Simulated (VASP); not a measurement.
# MoS2 (R3m) in VASP: a series of runs

Runs on MoS2. Level: LDA. Tasks: single point.

Everything below comes from runs of VASP 6.6.1. Logs are shortened: lines on timing, memory, paths and dates and some standing lists are left out, and cuts for length are marked.

## (1) The cell of the first run

The structure is trigonal, space group R3m (No. 160). Conventional cell: a = 3.039 Å, b = 3.039 Å, c = 16.272 Å, α = 90.00°, β = 90.00°, γ = 120.00°. Mo (site symmetry 3m) has 6 S at 2.34 to 2.35 Å and 6 Mo at 3.04 Å within 3.1 Å. Within 3.2 Å of S (site symmetry 3m) lie 3 Mo at 2.34 Å and 10 S at 2.90 to 3.11 Å. S (site symmetry 3m) has 3 Mo at 2.35 Å and 10 S at 2.90 to 3.11 Å within 3.2 Å.

## (2) Single point, LDA

Input file INCAR:

```
SYSTEM = MoS2
PREC = Accurate
ENCUT = 500
EDIFF = 1E-6
ISMEAR = 0
SIGMA = 0.01
LREAL = .False.
LASPH = .True.
NELM = 120
ALGO = Normal
ISIF = 2
LWAVE = .False.
LCHARG = .False.
NBANDS = 20
GGA_COMPAT = .False.
```

Input file KPOINTS:

```
regular mesh
0
Gamma
  8 8 8
  0 0 0
```

Input file POSCAR:

```
MoS2
1.0
    1.5196691387      0.8773813863      5.4239651736
   -1.5196691387      0.8773813863      5.4239651736
    0.0000000000     -1.7547627726      5.4239651736
Mo S
1 2
Direct
   -0.0000504854     -0.0000504854     -0.0000504854
    0.2379279042      0.2379279042      0.2379279042
    0.4291225812      0.4291225812      0.4291225812
```

Potentials or basis: VASP PAW LDA potentials, release 64 (Mo_sv, S).

Run with:

```bash
$ cat potpaw_LDA.64/Mo_sv/POTCAR potpaw_LDA.64/S/POTCAR > POTCAR
$ mpirun -np 1 vasp_std > vasp.out
```

OUTCAR:

```text
SYSTEM = MoS2
   PREC = Accurate
   ENCUT = 500
   EDIFF = 1E-6
   ISMEAR = 0
   LREAL = .False.
   LASPH = .True.
   NELM = 120
   ISIF = 2

 ion  position               nearest neighbor table
   1  1.000  1.000  1.000-   2 2.34   2 2.34   2 2.34   3 2.35   3 2.35   3 2.35
   2  0.238  0.238  0.238-   1 2.34   1 2.34   1 2.34
   3  0.429  0.429  0.429-   1 2.35   1 2.35   1 2.35

  LATTYP: Found a trigonal (rhomboedric) cell.
 ALAT       =     5.7007535109
 COS(alpha) =     0.8578772649

  Lattice vectors:

 A1 = (   1.5196691387,   0.8773813863,   5.4239651736)
 A2 = (  -1.5196691387,   0.8773813863,   5.4239651736)
 A3 = (   0.0000000000,  -1.7547627726,   5.4239651736)

Analysis of symmetry for initial positions (statically):
=====================================================================
 Subroutine PRICEL returns:
 Original cell was already a primitive cell.

 Routine SETGRP: Setting up the symmetry group for a
 trigonal (rhombohedral) supercell.

 Subroutine GETGRP returns: Found  6 space group operations
 (whereof  6 operations were pure point group operations)
 out of a pool of 12 trial point group operations.

The static configuration has the point symmetry C_3v.

Analysis of symmetry for dynamics (positions and initial velocities):
=====================================================================
 Subroutine PRICEL returns:
 Original cell was already a primitive cell.

 Routine SETGRP: Setting up the symmetry group for a
 trigonal (rhombohedral) supercell.

 Subroutine GETGRP returns: Found  6 space group operations
 (whereof  6 operations were pure point group operations)
 out of a pool of 12 trial point group operations.

The dynamic configuration has the point symmetry C_3v.

 Subroutine INISYM returns: Found  6 space group operations
 (whereof  6 operations are pure point group operations),
 and found     1 'primitive' translations

----------------------------------------------------------------------------------------

                                     Primitive cell

  volume of cell :      43.3916

  direct lattice vectors                    reciprocal lattice vectors
     1.519669139  0.877381386  5.423965174     0.329018987  0.189959200  0.061455655
    -1.519669139  0.877381386  5.423965174    -0.329018987  0.189959200  0.061455655
     0.000000000 -1.754762773  5.423965174     0.000000000 -0.379918401  0.061455655

  length of vectors
     5.700753511  5.700753511  5.700753511     0.384856842  0.384856842  0.384856842

  position of ions in fractional coordinates (direct lattice)
     0.999949515  0.999949515  0.999949515
     0.237927904  0.237927904  0.237927904
     0.429122581  0.429122581  0.429122581

  ion indices of the primitive-cell ions
   primitive index   ion index
                 1           1
                 2           2
                 3           3

----------------------------------------------------------------------------------------

 KPOINTS: regular mesh

Automatic generation of k-mesh.
 Grid dimensions read from file:
 generate k-points for:    8    8    8

 Generating k-lattice:

  Cartesian coordinates                     Fractional coordinates (reciprocal lattice)
     0.041127373  0.023744900  0.007681957     0.125000000 -0.000000000  0.000000000
    -0.041127373  0.023744900  0.007681957    -0.000000000  0.125000000  0.000000000
     0.000000000 -0.047489800  0.007681957     0.000000000  0.000000000  0.125000000

  Length of vectors
     0.048107105  0.048107105  0.048107105

  Shift w.r.t. Gamma in fractional coordinates (k-lattice)
     0.000000000  0.000000000  0.000000000

 Subroutine IBZKPT returns following result:
 ===========================================

 Found     65 irreducible k-points:

 Following reciprocal coordinates:
            Coordinates               Weight
  0.000000  0.000000  0.000000      1.000000
  0.125000 -0.000000  0.000000      6.000000
  0.250000 -0.000000  0.000000      6.000000
  0.375000 -0.000000  0.000000      6.000000
  0.500000 -0.000000  0.000000      3.000000
  0.125000  0.125000  0.000000      6.000000
[... 16 lines left out ...]
  0.250000  0.125000  0.125000      6.000000
  0.375000  0.125000  0.125000      6.000000
 [... further k-points ...]
   k-points           NKPTS =     65   k-points in BZ     NKDIM =     65   number of bands    NBANDS=     20
   number of dos      NEDOS =    301   number of ions     NIONS =      3
   total plane-waves  NPLWV =  74088
   dimension x,y,z NGX =    42 NGY =   42 NGZ =   42
   dimension x,y,z NGXF=    84 NGYF=   84 NGZF=   84
   ions per type =               1   2
   NGX,Y,Z   is equivalent  to a cutoff of  12.25, 12.25, 12.25 a.u.
   NGXF,Y,Z  is equivalent  to a cutoff of  24.50, 24.50, 24.50 a.u.
 SYSTEM =  MoS2
   PREC   = accura    normal or accurate (medium, high low for compatibility)
   ISTART =      0    job   : 0-new  1-cont  2-samecut
   ICHARG =      2    charge: 1-file 2-atom 10-const
   ISPIN  =      1    spin polarized calculation?
   LNONCOLLINEAR =      F non collinear calculations
   LSORBIT =      F    spin-orbit coupling
   LASPH  =      T    aspherical Exc in radial PAW
   ENCUT  =  500.0 eV  36.75 Ry    6.06 a.u.  10.39 10.39 10.39*2*pi/ulx,y,z
   NELM   =    120;   NELMIN=  2; NELMDL= -5     # of ELM steps
   EDIFF  = 0.1E-05   stopping-criterion for ELM
   LREAL  =      F    real-space projection
   EDIFFG = 0.1E-04   stopping-criterion for IOM
   NSW    =      0    number of steps for IOM
   IBRION =     -1    ionic relax: 0-MD 1-quasi-New 2-CG
   NFREE  =      0    steps in history (QN), initial steepest desc. (CG)
   ISIF   =      2    stress and relaxation
   ISYM   =      2    0-nonsym 1-usesym 2-fastsym
   POTIM  = 0.5000    time-step for ionic-motion
   TEBEG  =    0.0;   TEEND  =   0.0 temperature during run
   PSTRESS=    0.0 pullay stress
   NELECT =      26.0000    total number of electrons
   NUPDOWN=      -1.0000    fix difference up-down
   EMIN   =  10.00;   EMAX   =-10.00  energy-range for DOS
   EFERMI =   0.00;   METHOD = LEGACY
   ISMEAR =     0;   SIGMA  =   0.01  broadening in eV -4-tet -1-fermi 0-gaus
   EFERMI_NEDOS =   21; number of points for ismear=-14 and -15
   IALGO  =     38    algorithm
   IMIX   =      4    mixing-type and parameters
     AMIX     =   0.40;   BMIX     =  1.00
     AMIX_MAG =   1.60;   BMIX_MAG =  1.00
  volume/ion in A,a.u.               =      14.46        97.61
  Fermi-wavevector in a.u.,A,eV,Ry     =   1.380164  2.608132 25.917100  1.904853
  Thomas-Fermi vector in A             =   2.505067
   LORBIT       =      0    0 simple, 1 ext, 2 COOP (PROOUT), +10 PAW based schemes
   GGA     = CA    functional components
   LHFCALC =     F    Hartree Fock is set to
   AEXX    =    0.0000 exact exchange contribution
   IVDW    =     0    specifies the selected vdW correction
   LEPSILON=     F    determine dielectric tensor
   LRPA    =     F    only Hartree local field effects (RPA)
 non-spin polarized calculation
 Gauss-broadening in eV      SIGMA  =   0.01
  energy-cutoff  :      500.00
  volume of cell :       43.39
 maximum number of plane-waves:      1124
 NGX is ok and might be reduce to    42

 number of electron      25.9999998 magnetization

 Free energy of the ion-electron system (eV)
  ---------------------------------------------------
  ext. energy  EPLUGINS =         0.00000000
  ---------------------------------------------------
  free energy    TOTEN  =       -24.20548969 eV

  energy without entropy =      -24.20548969  energy(sigma->0) =      -24.20548969

 E-fermi :  11.1985     XC(G=0): -12.3291

 val. band max:       11.0906879619   @ k =   0.5000   0.5000   0.5000
 cond. band min:      11.2570561319   @ k =  -0.2500   0.1250  -0.0000
 fundamental gap:      0.1663681700
 Fermi energy:        11.1984519392

 k-point     1 :       0.0000    0.0000    0.0000
  band No.  band energies     occupation
      1     -50.6387      2.00000
      2     -25.1141      2.00000
      3     -24.6971      2.00000
      4     -24.6971      2.00000
      5      -5.7235      2.00000
      6      -2.8284      2.00000
[... 12 lines left out ...]
     19      18.0327      0.00000
     20      20.6707      0.00000

 k-point     2 :       0.1250   -0.0000    0.0000
  band No.  band energies     occupation
      1     -50.6283      2.00000
      2     -25.0952      2.00000
      3     -24.7903      2.00000
      4     -24.7179      2.00000
      5      -5.4312      2.00000
      6      -2.7837      2.00000
[... 12 lines left out ...]
     19      18.7991      0.00000
     20      20.0593      0.00000

 k-point     3 :       0.2500   -0.0000    0.0000
  band No.  band energies     occupation
      1     -50.6029      2.00000
      2     -25.0493      2.00000
      3     -25.0102      2.00000
      4     -24.7676      2.00000
      5      -4.6326      2.00000
      6      -2.6549      2.00000
[... 12 lines left out ...]
     19      18.8486      0.00000
     20      20.4068      0.00000

 k-point     4 :       0.3750   -0.0000    0.0000
  band No.  band energies     occupation
      1     -50.5774      2.00000
      2     -25.2235      2.00000
      3     -25.0029      2.00000
      4     -24.8169      2.00000
      5      -3.5928      2.00000
      6      -2.5158      2.00000
[... 12 lines left out ...]
     19      17.8258      0.00000
     20      18.7160      0.00000

 k-point     5 :       0.5000   -0.0000    0.0000
  band No.  band energies     occupation
      1     -50.5667      2.00000
      2     -25.3100      2.00000
      3     -24.9836      2.00000
      4     -24.8372      2.00000
      5      -2.9624      2.00000
      6      -2.5251      2.00000
[... 12 lines left out ...]
     19      16.4434      0.00000
     20      18.4327      0.00000
[... 353 lines left out ...]
      6      -2.5019      2.00000
[... 12 lines left out ...]
     19      18.0059      0.00000
     20      18.9860      0.00000

 k-point    22 :       0.1250    0.1250    0.1250
  band No.  band energies     occupation
      1     -50.6387      2.00000
      2     -25.1143      2.00000
      3     -24.6971      2.00000
      4     -24.6971      2.00000
      5      -5.6482      2.00000
      6      -3.0164      2.00000
[... 12 lines left out ...]
     19      18.2411      0.00000
     20      20.7124      0.00000

 k-point    23 :       0.2500    0.1250    0.1250
  band No.  band energies     occupation
      1     -50.6283      2.00000
      2     -25.0955      2.00000
      3     -24.7903      2.00000
      4     -24.7179      2.00000
      5      -5.3132      2.00000
      6      -3.0450      2.00000
[... 12 lines left out ...]
     19      19.0864      0.00000
     20      19.9995      0.00000

 k-point    24 :       0.3750    0.1250    0.1250
  band No.  band energies     occupation
      1     -50.6029      2.00000
      2     -25.0495      2.00000
      3     -25.0102      2.00000
      4     -24.7676      2.00000
      5      -4.5052      2.00000
      6      -2.8742      2.00000
[... 12 lines left out ...]
     19      18.6509      0.00000
     20      20.0450      0.00000

 [... further k-points ...]

------------------------ aborting loop because EDIFF is reached ----------------------------------------

  FORCE on cell =-STRESS in cart. coord.  units (eV):
  Direction    XX          YY          ZZ          XY          YZ          ZX
  --------------------------------------------------------------------------------------
  -------------------------------------------------------------------------------------
  Total        4.1129934      4.1129934      4.1177645      0.0000000     -0.0000000      0.0000000
  in kB      151.8668534    151.8668534    152.0430208      0.0000000     -0.0000000      0.0000000
  external PRESSURE =     151.9255759 kB  Pullay stress =       0.0000000 kB

 VOLUME and BASIS-vectors are now :
 -----------------------------------------------------------------------------
  energy-cutoff  :      500.00
  volume of cell :       43.39
      direct lattice vectors                 reciprocal lattice vectors
     1.519669139  0.877381386  5.423965174     0.329018987  0.189959200  0.061455655
    -1.519669139  0.877381386  5.423965174    -0.329018987  0.189959200  0.061455655
     0.000000000 -1.754762773  5.423965174     0.000000000 -0.379918401  0.061455655

 POSITION                                       TOTAL-FORCE (eV/Angst)
 -----------------------------------------------------------------------------------
      0.00000      0.00000     16.27107         0.000000     -0.000000      0.000238
      0.00000      0.00000      3.87154         0.000000      0.000000     -0.006483
      0.00000      0.00000      6.98264         0.000000     -0.000000      0.006245
 -----------------------------------------------------------------------------------
    total drift:                                0.000000      0.000000      0.000088

  FREE ENERGIE OF THE ION-ELECTRON SYSTEM (eV)
  ---------------------------------------------------
  free  energy   TOTEN  =       -24.2054896880 eV

  energy  without entropy=      -24.2054896880  energy(sigma->0) =      -24.20548969
```

It took 2.2 min on 1 thread of Intel Xeon (Emerald Rapids), shared host; peak memory 0.24 GiB.

What came out:

| Quantity | Value |
| --- | --- |
| Free energy | -24.2055 eV |
| Pressure | 15.2 GPa |
| Largest force | 0.006 eV/Å |
| Band gap on the k mesh | 0.17 eV (least direct gap 1.49 eV) |

Forces in eV/Å, atoms in the order of the input:
```
Mo   0.000  0.000  0.000
S    0.000  0.000 -0.006
S    0.000  0.000  0.006
```

Levels at points of the mesh, in eV from the valence-band top:
| k point | band 9 | band 10 | band 11 | band 12 | band 13 | band 14 | band 15 | band 16 | band 17 | band 18 |
| --- | --- | --- | --- | --- | --- | --- | --- | --- | --- | --- |
| (0.00, 0.00, 0.00) | -4.06 | -2.93 | -2.93 | -2.40 | -0.59 | 1.35 | 1.35 | 2.20 | 2.20 | 5.48 |
| (0.50, 0.00, 0.00) | -6.01 | -5.00 | -2.94 | -2.35 | -1.83 | 1.44 | 1.58 | 2.40 | 3.37 | 5.14 |
| (0.50, 0.50, 0.00) | -5.72 | -4.63 | -4.14 | -2.76 | -2.03 | 1.28 | 1.81 | 2.65 | 4.02 | 5.61 |
| (0.50, 0.50, 0.50) | -4.14 | -4.14 | -2.78 | -2.78 | 0.00 | 1.49 | 1.49 | 1.88 | 1.88 | 5.29 |

Caveat: the cell stands under pressure. A k mesh can miss the band edges.

## (3) Single point, LDA

This run uses another cell than the first one, of 16.28 Å³/atom.

Input file INCAR:

```
PREC     = Accurate       # precision mode
ENCUT    = 500            # plane-wave cutoff, eV
EDIFF    = 1E-6           # SCF threshold, eV
ISMEAR   = 0              # smearing method
SIGMA    = 0.01           # smearing width, eV
LREAL    = False          # projectors in reciprocal space
LASPH    = True           # aspherical terms in the spheres
NELM     = 120            # most SCF steps
ALGO     = Normal         # electronic algorithm
ISIF     = 2              # what is computed and relaxed
LWAVE    = False          # write WAVECAR
LCHARG   = True           # write CHGCAR
GGA      = CA             # functional
LELF     = True           # ELF
LVHAR    = True         
NBANDS   = 20             # bands
GGA_COMPAT= False
```

Input file KPOINTS:

```
Automatic mesh
0
Gamma
  8 8 8
```

Input file POSCAR:

```
MoS2
1.0
    1.5564828739      0.8986358062      5.8186392004
   -1.5564828739      0.8986358062      5.8186392004
    0.0000000000     -1.7972716124      5.8186392004
Mo S
1 2
Direct
    0.0000656381      0.0000656381      0.0000656381
    0.2445235414      0.2445235414      0.2445235414
    0.4224108205      0.4224108205      0.4224108205
```

Potentials or basis: VASP PAW LDA potentials, release 64 (Mo_sv, S).

Run with:

```bash
$ cat potpaw_LDA.64/Mo_sv/POTCAR potpaw_LDA.64/S/POTCAR > POTCAR
$ mpirun -np 1 vasp_std > vasp.out
```

It took 2.9 min on 1 thread of Intel Xeon 8481C, shared host; peak memory 0.28 GiB.

It converged, with:

| Quantity | Value |
| --- | --- |
| Free energy | -24.4657 eV |
| Pressure | 2.1 GPa |
| Largest force | 0.014 eV/Å |
| Band gap on the k mesh | 0.67 eV (least direct gap 2.01 eV) |

Forces in eV/Å, atoms in the order of the input:
```
Mo   0.000  0.000  0.000
S    0.000  0.000 -0.014
S    0.000  0.000  0.014
```

Levels at points of the mesh, in eV from the valence-band top:
| k point | band 9 | band 10 | band 11 | band 12 | band 13 | band 14 | band 15 | band 16 | band 17 | band 18 |
| --- | --- | --- | --- | --- | --- | --- | --- | --- | --- | --- |
| (0.00, 0.00, 0.00) | -3.62 | -2.49 | -2.49 | -1.68 | -0.98 | 1.84 | 1.84 | 2.37 | 2.37 | 5.50 |
| (0.50, 0.00, 0.00) | -5.41 | -4.33 | -2.55 | -1.80 | -1.67 | 1.56 | 1.86 | 3.14 | 3.42 | 5.17 |
| (0.50, 0.50, 0.00) | -5.04 | -4.17 | -3.41 | -2.07 | -1.55 | 1.47 | 2.06 | 2.80 | 3.95 | 5.92 |
| (0.50, 0.50, 0.50) | -3.65 | -3.65 | -2.42 | -2.42 | 0.00 | 2.01 | 2.01 | 2.12 | 2.12 | 5.51 |

A k mesh can miss the band edges. As with any semilocal functional, this LDA gap is likely too small.
